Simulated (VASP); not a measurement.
# HoMoN2 (P6/mmm) in VASP: further runs

Runs on HoMoN2. Level: PBE. Tasks: single point.

All numbers are computed with VASP 6.6.1; they aren't measurements. Logs are shortened: lines on timing, memory, paths and dates and some standing lists are left out, and cuts for length are marked.

## Step 1: The cell of the first run

Symmetry: P6/mmm, No. 191, hexagonal system. Conventional cell: a = 3.935 Å, b = 3.935 Å, c = 6.564 Å, α = 90.00°, β = 90.00°, γ = 120.00°. Within 3.0 Å of Ho (site symmetry 6/mmm) lie 6 N at 2.27 Å. Within 4.3 Å of Mo (site symmetry 6/mmm) lie 2 Ho at 3.28 Å and 6 Mo at 3.93 Å and 12 N at 3.99 Å. N (site symmetry -6m2) has 3 N at 2.27 Å and 3 Ho at 2.27 Å within 3.0 Å.

The cell was generated, and may not be a known phase.

## Step 2: Single point, PBE, collinear spin

File INCAR:

```
ALGO = Normal ; EDIFF = 1E-6
ENCUT = 600 ; GGA = PE
GGA_COMPAT = False ; ISIF = 2
ISMEAR = 0 ; ISPIN = 2
LASPH = True ; LCHARG = False
LMAXMIX = 6 ; LORBIT = 11
LREAL = False ; LWAVE = False
MAGMOM = 0 1 0 0 ; NBANDS = 28
NELM = 200 ; PREC = Accurate
SIGMA = 0.15
```

File KPOINTS:

```
k-points
0
Gamma
  4 4 3
```

File POSCAR:

```
HoMoN2
1.0
    3.9346392902      0.0000000000      0.0000000000
   -1.9673196451      3.4074975800      0.0000000000
    0.0000000000      0.0000000000      6.5643698459
Ho Mo N
1 1 2
Direct
    0.0000000000      0.0000000000      0.0000000000
    0.0000000000      0.0000000000      0.5000000000
    0.3333333333      0.6666666667      0.0000000000
    0.6666666667      0.3333333333      0.0000000000
```

Potentials or basis: VASP PAW PBE potentials, release 64 (Ho_3, Mo_sv, N), 4f in core.

Started as:

```console
cat potpaw_PBE.64/Ho_3/POTCAR potpaw_PBE.64/Mo_sv/POTCAR potpaw_PBE.64/N/POTCAR > POTCAR
mpirun -np 1 vasp_std > vasp.out
```

OUTCAR:

```text
EDIFF = 1E-6
   ENCUT = 600
   GGA = PE
   ISIF = 2
   ISMEAR = 0
   ISPIN = 2
   LASPH = True
   LORBIT = 11
   LREAL = False
   NELM = 200
   PREC = Accurate

 ion  position               nearest neighbor table
   1  0.000  0.000  0.000-   3 2.27   4 2.27   3 2.27   4 2.27   4 2.27   3 2.27   2 3.28   2 3.28

   2  0.000  0.000  0.500-   1 3.28   1 3.28
   3  0.333  0.667  0.000-   1 2.27   1 2.27   1 2.27
   4  0.667  0.333  0.000-   1 2.27   1 2.27   1 2.27

  LATTYP: Found a hexagonal cell.
 ALAT       =     3.9346392902
 C/A-ratio  =     1.6683536563

  Lattice vectors:

 A1 = (   3.9346392902,   0.0000000000,   0.0000000000)
 A2 = (  -1.9673196451,   3.4074975800,   0.0000000000)
 A3 = (   0.0000000000,   0.0000000000,   6.5643698459)

Analysis of symmetry for initial positions (statically):
=====================================================================
 Subroutine PRICEL returns:
 Original cell was already a primitive cell.

 Routine SETGRP: Setting up the symmetry group for a
 hexagonal supercell.

 Subroutine GETGRP returns: Found 24 space group operations
 (whereof 24 operations were pure point group operations)
 out of a pool of 24 trial point group operations.

The static configuration has the point symmetry D_6h.

Analysis of symmetry for dynamics (positions and initial velocities):
=====================================================================
 Subroutine PRICEL returns:
 Original cell was already a primitive cell.

 Routine SETGRP: Setting up the symmetry group for a
 hexagonal supercell.

 Subroutine GETGRP returns: Found 24 space group operations
 (whereof 24 operations were pure point group operations)
 out of a pool of 24 trial point group operations.

The dynamic configuration has the point symmetry D_6h.

Analysis of structural, dynamic, and magnetic symmetry:
=====================================================================
 Subroutine PRICEL returns:
 Original cell was already a primitive cell.

 Routine SETGRP: Setting up the symmetry group for a
 hexagonal supercell.

 Subroutine GETGRP returns: Found 24 space group operations
 (whereof 24 operations were pure point group operations)
 out of a pool of 24 trial point group operations.

The overall configuration has the point symmetry D_6h.

[... 108 lines left out ...]
  Thomas-Fermi vector in A             =   2.316797
   LORBIT       =     11    0 simple, 1 ext, 2 COOP (PROOUT), +10 PAW based schemes
   GGA     = PE    functional components
   LHFCALC =     F    Hartree Fock is set to
   AEXX    =    0.0000 exact exchange contribution
   IVDW    =     0    specifies the selected vdW correction
   LEPSILON=     F    determine dielectric tensor
   LRPA    =     F    only Hartree local field effects (RPA)
 spin polarized calculation
 Gauss-broadening in eV      SIGMA  =   0.15
  energy-cutoff  :      600.00
  volume of cell :       88.01
 maximum number of plane-waves:      2951
 NGX is ok and might be reduce to    32

 number of electron      32.9999999 magnetization       5.6584662

 Free energy of the ion-electron system (eV)
  ---------------------------------------------------
  ext. energy  EPLUGINS =         0.00000000
  ---------------------------------------------------
  free energy    TOTEN  =       -24.27985767 eV

  energy without entropy =      -24.26226166  energy(sigma->0) =      -24.27105966

 E-fermi :   2.5953     XC(G=0):  -9.2717

 val. band max:        2.2967619399   @ k =   0.2500   0.2500   0.0000
 cond. band min:       2.6328420165   @ k =   0.0000   0.0000   0.0000
 fundamental gap:      0.3360800766
 Fermi energy:         2.5953306801

 spin component 1

 k-point     1 :       0.0000    0.0000    0.0000
  band No.  band energies     occupation
      1     -59.2179      1.00000
      2     -33.4507      1.00000
      3     -33.4278      1.00000
      4     -33.4278      1.00000
      5     -20.1166      1.00000
      6     -19.7765      1.00000
[... 237 lines left out ...]
     27      10.4968      0.00000
     28      10.9976      0.00000
 Fermi energy:         2.5953306801

 spin component 2

 k-point     1 :       0.0000    0.0000    0.0000
  band No.  band energies     occupation
      1     -56.8100      1.00000
      2     -30.7987      1.00000
      3     -30.7474      1.00000
      4     -30.7474      1.00000
      5     -20.0902      1.00000
      6     -19.7328      1.00000
[... 237 lines left out ...]
     27      11.1477      0.00000
     28      11.2890      0.00000

------------------------ aborting loop because EDIFF is reached ----------------------------------------

  FORCE on cell =-STRESS in cart. coord.  units (eV):
  Direction    XX          YY          ZZ          XY          YZ          ZX
  --------------------------------------------------------------------------------------
  -------------------------------------------------------------------------------------
  Total        0.4102354      0.4102354      0.1172156     -0.0000000      0.0000000      0.0000000
  in kB        7.4681021      7.4681021      2.1338427     -0.0000000      0.0000000      0.0000000
  external PRESSURE =       5.6900156 kB  Pullay stress =       0.0000000 kB

 VOLUME and BASIS-vectors are now :
 -----------------------------------------------------------------------------
  energy-cutoff  :      600.00
  volume of cell :       88.01
      direct lattice vectors                 reciprocal lattice vectors
     3.934639290  0.000000000  0.000000000     0.254152904  0.146735247  0.000000000
    -1.967319645  3.407497580  0.000000000     0.000000000  0.293470495  0.000000000
     0.000000000  0.000000000  6.564369846     0.000000000  0.000000000  0.152337547

 POSITION                                       TOTAL-FORCE (eV/Angst)
 -----------------------------------------------------------------------------------
      0.00000      0.00000      0.00000        -0.000000      0.000000      0.000000
      0.00000      0.00000      3.28218        -0.000000      0.000000      0.000000
     -0.00000      2.27167      0.00000         0.000000     -0.000000      0.000000
      1.96732      1.13583      0.00000        -0.000000      0.000000      0.000000
 -----------------------------------------------------------------------------------
    total drift:                               -0.000000      0.000000     -0.000000

  FREE ENERGIE OF THE ION-ELECTRON SYSTEM (eV)
  ---------------------------------------------------
  free  energy   TOTEN  =       -24.2798576725 eV

  energy  without entropy=      -24.2622616575  energy(sigma->0) =      -24.27105966

 total charge

# of ion       s       p       d       tot
------------------------------------------
    1        0.410   6.894   1.572   8.877
    2        2.250   5.968   3.871  12.088
    3        1.335   2.179   0.000   3.514
    4        1.335   2.179   0.000   3.514
--------------------------------------------------
tot          5.329  17.220   5.442  27.992

 magnetization (x)

# of ion       s       p       d       tot
------------------------------------------
    1        0.026   0.040   0.081   0.147
    2        0.058   0.025   3.652   3.734
    3        0.013   0.341   0.000   0.354
    4        0.013   0.341   0.000   0.354
--------------------------------------------------
tot          0.109   0.746   3.733   4.588
```

stdout:

```text
POSCAR found type information on POSCAR HoMoN
 POSCAR found :  3 types and       4 ions
 scaLAPACK will be used
 LDA part: xc-table for (Slater+PW92), standard interpolation
 POSCAR, INCAR and KPOINTS ok, starting setup
 FFT: planning ... GRIDC
 FFT: planning ... GRID_SOFT
 FFT: planning ... GRID
 WAVECAR not read
 entering main loop
```

It took 49 s on 1 thread of Intel Xeon 6975P-C (Granite Rapids), shared host; peak memory 0.29 GiB.

What came out:

```
Free energy                                           : -24.2799 eV
Pressure                                              : 0.6 GPa
Net moment                                            : 5.66 μB per cell
Site moments                                          : Ho +0.15; Mo +3.73; N +0.35 μB
Valence electrons inside the program's atomic spheres : Ho 8.88; Mo 12.09; N 3.51
```

Stress tensor (GPa, compression positive):
```
0.75 0.00 0.00
0.00 0.75 0.00
0.00 0.00 0.21
```

Caveat: the k points lie up to 0.46 Å⁻¹ apart; the magnetic or orbital state may not be the lowest; spin-orbit coupling is left out, which moves the levels of the heavy elements; the 4f electrons are frozen in the core, so they carry no moment and show no levels.

## Step 3: Single point, PBE, collinear spin

This run uses another cell than the first one, of 19.02 Å³/atom.

File INCAR:

```
SYSTEM = HoMoN2
PREC     = Accurate       ! precision mode
ENCUT    = 600            ! plane-wave cutoff, eV
EDIFF    = 1E-6           ! SCF threshold, eV
ISMEAR   = 0              ! smearing method
SIGMA    = 0.15           ! smearing width, eV
LREAL    = .False.        ! projectors in reciprocal space
LASPH    = .True.         ! aspherical terms in the spheres
NELM     = 200            ! most SCF steps
ALGO     = Normal         ! electronic algorithm
ISIF     = 2              ! what is computed and relaxed
LWAVE    = .False.        ! write WAVECAR
LCHARG   = .False.        ! write CHGCAR
ISPIN    = 2              ! spin polarisation
MAGMOM   = 0 1 0 0        ! initial moments
LORBIT   = 11             ! projections on sites
LMAXMIX  = 6              ! l up to which the mixer works
GGA      = PE             ! functional
NBANDS   = 28             ! bands
GGA_COMPAT= .False.
```

File KPOINTS:

```
Automatic mesh
0
Gamma
  5 5 2
  0 0 0
```

File POSCAR:

```
HoMoN2
1.0
    3.3205355327      0.0000000000      0.0000000000
   -1.6602677664      2.8756681255      0.0000000000
    0.0000000000      0.0000000000      7.9662416283
Ho Mo N
1 1 2
Direct
    0.0000000000      0.0000000000      0.5000000000
    0.0000000000      0.0000000000      0.0000000000
    0.0000000000      0.0000000000      0.7693643139
    0.0000000000      0.0000000000      0.2306356861
```

Potentials or basis: VASP PAW PBE potentials, release 64 (Ho_3, Mo_sv, N), 4f in core.

Started as:

```console
cat potpaw_PBE.64/Ho_3/POTCAR potpaw_PBE.64/Mo_sv/POTCAR potpaw_PBE.64/N/POTCAR > POTCAR
mpirun -np 1 vasp_std > vasp.out
```

It took 48 s on 1 thread of Intel Xeon 6975P-C (Granite Rapids), shared host; peak memory 0.27 GiB.

Results (log left out):

```
Free energy                                           : -28.2600 eV
Pressure                                              : 0.5 GPa
Largest force                                         : 0.058 eV/Å
Net moment                                            : -0.01 μB per cell
Valence electrons inside the program's atomic spheres : Ho 8.68; Mo 12.38; N 3.62
```

Forces on the atoms (eV/Å):
```
Ho   0.000  0.000  0.000
Mo   0.000  0.000  0.000
N    0.000  0.000  0.058
N    0.000  0.000 -0.058
```

Stress tensor (GPa, compression positive):
```
0.24 0.00 0.00
0.00 0.24 0.00
0.00 0.00 0.98
```

Levels at points of the mesh, in eV from the Fermi level:
Spin up:
```tsv
k point	band 13	band 14	band 15	band 16	band 17	band 18	band 19	band 20	band 21	band 22
(0.00, 0.00, 0.00)	-1.86	-1.86	-0.19	-0.01	-0.01	0.22	0.22	2.61	2.61	3.23
(0.00, 0.00, 0.50)	-1.98	-1.72	-1.72	-0.19	-0.19	0.00	0.00	2.61	2.61	3.91
```
Spin down:
| k point | band 14 | band 15 | band 16 | band 17 | band 18 | band 19 | band 20 | band 21 |
| --- | --- | --- | --- | --- | --- | --- | --- | --- |
| (0.00, 0.00, 0.00) | -1.86 | -0.19 | 0.00 | 0.00 | 0.22 | 0.22 | 2.60 | 2.60 |
| (0.00, 0.00, 0.50) | -1.72 | -1.72 | -0.18 | -0.18 | 0.00 | 0.00 | 2.60 | 2.60 |

Caveat: the k points lie up to 0.44 Å⁻¹ apart; the magnetic or orbital state may not be the lowest; the moments typed at the start vanished in this run; spin-orbit coupling is left out, which moves the levels of the heavy elements; the 4f electrons are frozen in the core, so they carry no moment and show no levels. With open d or f shells a metallic result of PBE can be an artefact of self-interaction; +U or a hybrid may open a gap.
